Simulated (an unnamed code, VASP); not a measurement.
Al2GaN3: VASP beside the unnamed code

```
Al Ga N
1.0
     5.46853    0.00000    0.00000
    -2.73426    4.73588    0.00000
     0.00000    0.00000    5.10316
Al Ga N
4 2 6
Cartesian
  3.6573 0.0000 5.0891
  0.9056 1.5685 5.0891
  -1.8287 3.1673 5.0891
  0.0000 0.0000 2.5446
  2.7343 1.5786 2.5440
  0.0000 3.1573 2.5440
  3.6942 0.0000 1.8961
  0.8872 1.5367 1.8961
  -1.8471 3.1992 1.8961
  0.0000 0.0000 4.4594
  2.7343 1.5786 4.5266
  0.0000 3.1573 4.5266
```

Alike in both runs: task single point; functional r2SCAN; k mesh 6 × 6 × 6; occupations gaussian, width 0.02 eV; no spin polarisation.

```csv
,VASP,unnamed code
version,VASP 6.6.1,unnamed code
potentials or method,"VASP PAW PBE potentials, release 64 (Al, Ga_d, N), cutoff 520 eV","scalar-relativistic, plane waves, PAW"
valence electrons in the cell,68,68
```

|  | VASP | unnamed code | unnamed code less VASP |
| --- | --- | --- | --- |
| gap on the k mesh at the Fermi level (eV) | 3.75 | 3.74 | -0.015 |
| least direct gap on the mesh (eV) | 3.75 | 3.74 | -0.015 |
| pressure (GPa) | -5.1 | -5.1 | -0.05 |
| traceless stress, the component that is largest in VASP (GPa) | 0.01 | 0.06 | +0.052 |
| rms of the force components (eV/Å) | 0.009 | 0.030 | +0.0212 |

VASP's potentials were made for PBE, not for r2SCAN. Atom by atom the forces differ by 0.030 eV/Å (rms over components).

Run times:

|  | VASP | unnamed code |
| --- | --- | --- |
| wall time | not given | 63 s |
| run on | 1 core | 4 threads |
| processor | Intel Xeon 8259CL | Arm Neoverse V2 |
| launch command | `mpirun -np 1 vasp_std > vasp.out` | `dft run input.yaml --threads 4 --pin off --max-ram 8192MiB --backend cpu --events-out ev --progress --plain --runs-dir out` |

Each run was timed once on a shared host, so it is rough. A run may also have computed things that aren't shown. The unnamed code was a development build.
